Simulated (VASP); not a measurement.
# Sb2Te2O3 (P4/mmm) in VASP: further runs

Sb2Te2O3 is run at these levels: PBE; tasks: single point.

Everything below comes from runs of VASP 6.6.1. Logs are shortened: lines on timing, memory, paths and dates and some standing lists are left out, and cuts for length are marked.

## Step 1: The cell of the first run

Symmetry: P4/mmm, No. 123, tetragonal system. Conventional cell: a = 5.386 Å, b = 5.386 Å, c = 5.602 Å, α = 90.00°, β = 90.00°, γ = 90.00°. Sb (site symmetry 4/mmm) has 4 O at 2.69 Å and 2 Sb at 2.80 Å within 3.6 Å. Within 3.6 Å of Sb (site symmetry 4/mmm) lie 4 Te at 2.69 Å and 2 Sb at 2.80 Å. Within 3.6 Å of Te (site symmetry mmm) lie 2 Sb at 2.69 Å and 2 O at 2.80 Å. Within 3.6 Å of O (site symmetry mmm) lie 2 Sb at 2.69 Å and 2 O at 2.69 Å and 2 Te at 2.80 Å. Within 3.6 Å of O (site symmetry 4/mmm) lie 4 O at 2.69 Å.

The cell was generated, and may not be a known phase.

## Step 2: Single point, PBE

Contents of INCAR:

```
SYSTEM = Sb2Te2O3
PREC = Accurate
ENCUT = 600
EDIFF = 1E-6
ISMEAR = 0
SIGMA = 0.15
LREAL = .False.
LASPH = .True.
NELM = 120
ALGO = Normal
ISIF = 2
LWAVE = .False.
LCHARG = .True.
GGA = PE
LELF = .True.
LVHAR = .True.
NBANDS = 29
GGA_COMPAT = .False.
```

Contents of KPOINTS:

```
regular mesh
0
Gamma
  3 3 2
  0 0 0
```

Contents of POSCAR:

```
Sb2Te2O3
1.0
    5.3856033936      0.0000000000      0.0000000000
    0.0000000000      5.3856033936      0.0000000000
    0.0000000000      0.0000000000      5.6017150215
Sb Te O
2 2 3
Direct
    0.5000000000      0.5000000000      0.0000000000
    0.5000000000      0.5000000000      0.5000000000
    0.0000000000      0.5000000000      0.5000000000
    0.5000000000      0.0000000000      0.5000000000
    0.0000000000      0.5000000000      0.0000000000
    0.5000000000      0.0000000000      0.0000000000
    0.0000000000      0.0000000000      0.0000000000
```

Potentials or basis: VASP PAW PBE potentials, release 64 (Sb, Te, O).

Command:

```
cat potpaw_PBE.64/Sb/POTCAR potpaw_PBE.64/Te/POTCAR potpaw_PBE.64/O/POTCAR > POTCAR
mpirun -np 1 vasp_std > vasp.out
```

OUTCAR:

```text
SYSTEM = Sb2Te2O3
   PREC = Accurate
   ENCUT = 600
   EDIFF = 1E-6
   ISMEAR = 0
   LREAL = .False.
   LASPH = .True.
   NELM = 120
   ISIF = 2
   GGA = PE

 ion  position               nearest neighbor table
   1  0.500  0.500  0.000-   5 2.69   6 2.69   6 2.69   5 2.69   2 2.80   2 2.80
   2  0.500  0.500  0.500-   3 2.69   4 2.69   4 2.69   3 2.69   1 2.80   1 2.80
   3  0.000  0.500  0.500-   2 2.69   2 2.69   5 2.80   5 2.80
   4  0.500  0.000  0.500-   2 2.69   2 2.69   6 2.80   6 2.80
   5  0.000  0.500  0.000-   1 2.69   1 2.69   3 2.80   3 2.80
   6  0.500  0.000  0.000-   1 2.69   1 2.69   4 2.80   4 2.80
   7  0.000  0.000  0.000-

  LATTYP: Found a simple tetragonal cell.
 ALAT       =     5.3856033936
 C/A-ratio  =     1.0401276537

  Lattice vectors:

 A1 = (   5.3856033936,   0.0000000000,   0.0000000000)
 A2 = (   0.0000000000,   5.3856033936,   0.0000000000)
 A3 = (   0.0000000000,   0.0000000000,   5.6017150215)

Analysis of symmetry for initial positions (statically):
=====================================================================
 Subroutine PRICEL returns:
 Original cell was already a primitive cell.

 Routine SETGRP: Setting up the symmetry group for a
 simple tetragonal supercell.

 Subroutine GETGRP returns: Found 16 space group operations
 (whereof 16 operations were pure point group operations)
 out of a pool of 16 trial point group operations.

The static configuration has the point symmetry D_4h.

Analysis of symmetry for dynamics (positions and initial velocities):
=====================================================================
 Subroutine PRICEL returns:
 Original cell was already a primitive cell.

 Routine SETGRP: Setting up the symmetry group for a
 simple tetragonal supercell.

 Subroutine GETGRP returns: Found 16 space group operations
 (whereof 16 operations were pure point group operations)
 out of a pool of 16 trial point group operations.

The dynamic configuration has the point symmetry D_4h.

 Subroutine INISYM returns: Found 16 space group operations
 (whereof 16 operations are pure point group operations),
 and found     1 'primitive' translations

----------------------------------------------------------------------------------------

                                     Primitive cell

  volume of cell :     162.4762

  direct lattice vectors                    reciprocal lattice vectors
     5.385603394  0.000000000  0.000000000     0.185680216  0.000000000  0.000000000
     0.000000000  5.385603394  0.000000000     0.000000000  0.185680216  0.000000000
     0.000000000  0.000000000  5.601715021     0.000000000  0.000000000  0.178516757

  length of vectors
     5.385603394  5.385603394  5.601715021     0.185680216  0.185680216  0.178516757

  position of ions in fractional coordinates (direct lattice)
     0.500000000  0.500000000  0.000000000
     0.500000000  0.500000000  0.500000000
     0.000000000  0.500000000  0.500000000
     0.500000000  0.000000000  0.500000000
     0.000000000  0.500000000  0.000000000
     0.500000000  0.000000000  0.000000000
     0.000000000  0.000000000  0.000000000

  ion indices of the primitive-cell ions
   primitive index   ion index
                 1           1
                 2           2
                 3           3
                 4           4
                 5           5
                 6           6
                 7           7

----------------------------------------------------------------------------------------

 KPOINTS: regular mesh

Automatic generation of k-mesh.
 Grid dimensions read from file:
 generate k-points for:    3    3    2

 Generating k-lattice:

  Cartesian coordinates                     Fractional coordinates (reciprocal lattice)
     0.061893405  0.000000000  0.000000000     0.333333333  0.000000000  0.000000000
     0.000000000  0.061893405  0.000000000     0.000000000  0.333333333  0.000000000
     0.000000000  0.000000000  0.089258379     0.000000000  0.000000000  0.500000000

  Length of vectors
     0.061893405  0.061893405  0.089258379

  Shift w.r.t. Gamma in fractional coordinates (k-lattice)
     0.000000000  0.000000000  0.000000000

 Subroutine IBZKPT returns following result:
 ===========================================

 Found      6 irreducible k-points:

 Following reciprocal coordinates:
            Coordinates               Weight
  0.000000  0.000000  0.000000      1.000000
  0.333333  0.000000  0.000000      4.000000
  0.333333  0.333333  0.000000      4.000000
  0.000000  0.000000  0.500000      1.000000
  0.333333  0.000000  0.500000      4.000000
  0.333333  0.333333  0.500000      4.000000
   k-points           NKPTS =      6   k-points in BZ     NKDIM =      6   number of bands    NBANDS=     29
   number of dos      NEDOS =    301   number of ions     NIONS =      7
   total plane-waves  NPLWV = 110592
   dimension x,y,z NGX =    48 NGY =   48 NGZ =   48
   dimension x,y,z NGXF=    96 NGYF=   96 NGZF=   96
   ions per type =               2   2   3
   NGX,Y,Z   is equivalent  to a cutoff of  14.82, 14.82, 14.25 a.u.
   NGXF,Y,Z  is equivalent  to a cutoff of  29.63, 29.63, 28.49 a.u.
 SYSTEM =  Sb2Te2O3
   PREC   = accura    normal or accurate (medium, high low for compatibility)
   ISTART =      0    job   : 0-new  1-cont  2-samecut
   ICHARG =      2    charge: 1-file 2-atom 10-const
   ISPIN  =      1    spin polarized calculation?
   LNONCOLLINEAR =      F non collinear calculations
   LSORBIT =      F    spin-orbit coupling
   LASPH  =      T    aspherical Exc in radial PAW
   ENCUT  =  600.0 eV  44.10 Ry    6.64 a.u.  10.76 10.76 11.19*2*pi/ulx,y,z
   NELM   =    120;   NELMIN=  2; NELMDL= -5     # of ELM steps
   EDIFF  = 0.1E-05   stopping-criterion for ELM
   LREAL  =      F    real-space projection
   EDIFFG = 0.1E-04   stopping-criterion for IOM
   NSW    =      0    number of steps for IOM
   IBRION =     -1    ionic relax: 0-MD 1-quasi-New 2-CG
   NFREE  =      0    steps in history (QN), initial steepest desc. (CG)
   ISIF   =      2    stress and relaxation
   ISYM   =      2    0-nonsym 1-usesym 2-fastsym
   POTIM  = 0.5000    time-step for ionic-motion
   TEBEG  =    0.0;   TEEND  =   0.0 temperature during run
   PSTRESS=    0.0 pullay stress
   NELECT =      40.0000    total number of electrons
   NUPDOWN=      -1.0000    fix difference up-down
   EMIN   =  10.00;   EMAX   =-10.00  energy-range for DOS
   EFERMI =   0.00;   METHOD = LEGACY
   ISMEAR =     0;   SIGMA  =   0.15  broadening in eV -4-tet -1-fermi 0-gaus
   EFERMI_NEDOS =   21; number of points for ismear=-14 and -15
   IALGO  =     38    algorithm
   IMIX   =      4    mixing-type and parameters
     AMIX     =   0.40;   BMIX     =  1.00
     AMIX_MAG =   1.60;   BMIX_MAG =  1.00
  volume/ion in A,a.u.               =      23.21       156.63
  Fermi-wavevector in a.u.,A,eV,Ry     =   1.026041  1.938937 14.323684  1.052761
  Thomas-Fermi vector in A             =   2.159913
   LORBIT       =      0    0 simple, 1 ext, 2 COOP (PROOUT), +10 PAW based schemes
   GGA     = PE    functional components
   LHFCALC =     F    Hartree Fock is set to
   AEXX    =    0.0000 exact exchange contribution
   IVDW    =     0    specifies the selected vdW correction
   LEPSILON=     F    determine dielectric tensor
   LRPA    =     F    only Hartree local field effects (RPA)
 non-spin polarized calculation
 Gauss-broadening in eV      SIGMA  =   0.15
  energy-cutoff  :      600.00
  volume of cell :      162.48
 maximum number of plane-waves:      5432
 NGX is ok and might be reduce to    48

 number of electron      39.9999995 magnetization

 Free energy of the ion-electron system (eV)
  ---------------------------------------------------
  ext. energy  EPLUGINS =         0.00000000
  ---------------------------------------------------
  free energy    TOTEN  =       -23.45419705 eV

  energy without entropy =      -23.37040749  energy(sigma->0) =      -23.41230227

 E-fermi :   4.3321     XC(G=0):  -9.2649

 val. band max:        4.3192968613   @ k =   0.3333   0.3333   0.5000
 cond. band min:       4.3789991041   @ k =   0.3333   0.0000   0.5000
 fundamental gap:      0.0597022428
 Fermi energy:         4.3320942488

 k-point     1 :       0.0000    0.0000    0.0000
  band No.  band energies     occupation
      1     -12.3387      2.00000
      2     -11.9788      2.00000
      3     -10.7660      2.00000
      4      -9.0995      2.00000
      5      -5.8647      2.00000
      6      -4.8009      2.00000
[... 21 lines left out ...]
     28       8.5909      0.00000
     29      10.1395      0.00000

 k-point     2 :       0.3333    0.0000    0.0000
  band No.  band energies     occupation
      1     -12.2248      2.00000
      2     -12.0398      2.00000
      3     -10.8095      2.00000
      4      -8.7979      2.00000
      5      -6.6739      2.00000
      6      -5.2154      2.00000
[... 21 lines left out ...]
     28      10.3833      0.00000
     29      10.5258      0.00000

 k-point     3 :       0.3333    0.3333    0.0000
  band No.  band energies     occupation
      1     -12.1461      2.00000
      2     -12.0503      2.00000
      3     -10.8640      2.00000
      4      -8.4469      2.00000
      5      -6.7508      2.00000
      6      -6.3059      2.00000
[... 21 lines left out ...]
     28      10.3307      0.00000
     29      10.7142      0.00000

 k-point     4 :       0.0000    0.0000    0.5000
  band No.  band energies     occupation
      1     -12.2704      2.00000
      2     -11.9581      2.00000
      3     -10.7626      2.00000
      4      -9.1840      2.00000
      5      -6.0683      2.00000
      6      -5.2489      2.00000
[... 21 lines left out ...]
     28      10.6618      0.00000
     29      11.8320      0.00000

 k-point     5 :       0.3333    0.0000    0.5000
  band No.  band energies     occupation
      1     -12.1735      2.00000
      2     -12.0118      2.00000
      3     -10.8078      2.00000
      4      -8.7899      2.00000
      5      -6.8288      2.00000
      6      -5.4825      2.00000
[... 21 lines left out ...]
     28      10.5976      0.00000
     29      11.8129      0.00000

 k-point     6 :       0.3333    0.3333    0.5000
  band No.  band energies     occupation
      1     -12.1059      2.00000
      2     -12.0227      2.00000
      3     -10.8625      2.00000
      4      -8.3137      2.00000
      5      -6.9317      2.00000
      6      -5.9072      2.00000
[... 21 lines left out ...]
     28       8.3780      0.00000
     29      10.9729      0.00000

------------------------ aborting loop because EDIFF is reached ----------------------------------------

  FORCE on cell =-STRESS in cart. coord.  units (eV):
  Direction    XX          YY          ZZ          XY          YZ          ZX
  --------------------------------------------------------------------------------------
  -------------------------------------------------------------------------------------
  Total        0.1904147      0.1904147     -0.1007376      0.0000000      0.0000000      0.0000000
  in kB        1.8776790      1.8776790     -0.9933732      0.0000000      0.0000000      0.0000000
  external PRESSURE =       0.9206616 kB  Pullay stress =       0.0000000 kB

 VOLUME and BASIS-vectors are now :
 -----------------------------------------------------------------------------
  energy-cutoff  :      600.00
  volume of cell :      162.48
      direct lattice vectors                 reciprocal lattice vectors
     5.385603394  0.000000000  0.000000000     0.185680216  0.000000000  0.000000000
     0.000000000  5.385603394  0.000000000     0.000000000  0.185680216  0.000000000
     0.000000000  0.000000000  5.601715021     0.000000000  0.000000000  0.178516757

 POSITION                                       TOTAL-FORCE (eV/Angst)
 -----------------------------------------------------------------------------------
      2.69280      2.69280      0.00000         0.000000      0.000000      0.000000
      2.69280      2.69280      2.80086         0.000000      0.000000      0.000000
      0.00000      2.69280      2.80086         0.000000      0.000000      0.000000
      2.69280      0.00000      2.80086         0.000000      0.000000      0.000000
      0.00000      2.69280      0.00000         0.000000      0.000000      0.000000
      2.69280      0.00000      0.00000         0.000000      0.000000      0.000000
      0.00000      0.00000      0.00000         0.000000      0.000000      0.000000
 -----------------------------------------------------------------------------------
    total drift:                                0.000000      0.000000      0.000000

  FREE ENERGIE OF THE ION-ELECTRON SYSTEM (eV)
  ---------------------------------------------------
  free  energy   TOTEN  =       -23.4541970471 eV

  energy  without entropy=      -23.3704074882  energy(sigma->0) =      -23.41230227
```

It took 87 s on 1 thread of Intel Xeon 8481C, shared host; peak memory 0.32 GiB.

Results:

* Free energy: -23.4542 eV
* Pressure: 0.1 GPa
* Band gap on the k mesh: zero (bands 20 and 21 overlap by 0.55 eV)

Caveat: the k points lie up to 0.56 Å⁻¹ apart, too coarse for converged energies and pressures of a metal; spin-orbit coupling is left out, which moves the levels of the heavy elements.

## Step 3: Single point, PBE

This run uses another cell than the first one, of 27.35 Å³/atom.

Contents of INCAR:

```
ALGO     = Normal         # electronic algorithm
EDIFF    = 1E-6           # SCF threshold, eV
ENCUT    = 600            # plane-wave cutoff, eV
GGA      = PE             # functional
GGA_COMPAT= False        
ISIF     = 2              # what is computed and relaxed
ISMEAR   = 0              # smearing method
LASPH    = True           # aspherical terms in the spheres
LCHARG   = False          # write CHGCAR
LREAL    = False          # projectors in reciprocal space
LWAVE    = False          # write WAVECAR
NBANDS   = 29             # bands
NELM     = 120            # most SCF steps
PREC     = Accurate       # precision mode
SIGMA    = 0.15           # smearing width, eV
```

Contents of KPOINTS:

```
k-points
0
Gamma
  3 3 2
```

Contents of POSCAR:

```
Sb2Te2O3
1.0
    5.2485141737      0.0000000000      0.0000000000
    0.0000000000      5.2485141737      0.0000000000
    0.0000000000      0.0000000000      6.9488878224
Sb Te O
2 2 3
Direct
    0.0000000000      0.5000000000      0.0000000000
    0.5000000000      0.0000000000      0.0000000000
    0.0000000000      0.0000000000      0.7758408013
    0.0000000000      0.0000000000      0.2241591987
    0.0000000000      0.0000000000      0.5000000000
    0.0000000000      0.5000000000      0.5000000000
    0.5000000000      0.0000000000      0.5000000000
```

Potentials or basis: VASP PAW PBE potentials, release 64 (Sb, Te, O).

Command:

```
cat potpaw_PBE.64/Sb/POTCAR potpaw_PBE.64/Te/POTCAR potpaw_PBE.64/O/POTCAR > POTCAR
mpirun -np 1 vasp_std > vasp.out
```

Wall time 96 s (1 thread of Intel Xeon 8481C, shared host); peak memory 0.31 GiB.

The run converged. Its results:

| Quantity | Value |
| --- | --- |
| Free energy | -22.8554 eV |
| Pressure | -0.2 GPa |
| Largest force | 0.019 eV/Å |
| Band gap on the k mesh | zero (bands 20 and 21 overlap by 0.26 eV) |

Forces on the atoms (eV/Å):
```
Sb   0.000  0.000  0.000
Sb   0.000  0.000  0.000
Te   0.000  0.000 -0.019
Te   0.000  0.000  0.019
O    0.000  0.000  0.000
O    0.000  0.000  0.000
O    0.000  0.000  0.000
```

Stress tensor (GPa, compression positive):
```
-0.44  0.00  0.00
 0.00 -0.44  0.00
 0.00  0.00  0.17
```

Levels at points of the mesh, in eV from the Fermi level:
| k point | band 18 | band 19 | band 20 | band 21 | band 22 | band 23 |
| --- | --- | --- | --- | --- | --- | --- |
| (0.00, 0.00, 0.00) | -0.20 | -0.20 | 0.20 | 0.20 | 0.74 | 0.74 |
| (0.00, 0.00, 0.50) | -0.10 | 0.04 | 0.10 | 0.21 | 0.21 | 0.56 |

Caveat: the k points lie up to 0.45 Å⁻¹ apart; semilocal functionals underestimate gaps, and a narrow one can read as zero; spin-orbit coupling is left out, which moves the levels of the heavy elements.

The gap in the log of VASP goes by the Fermi energy; the results here count the filled bands.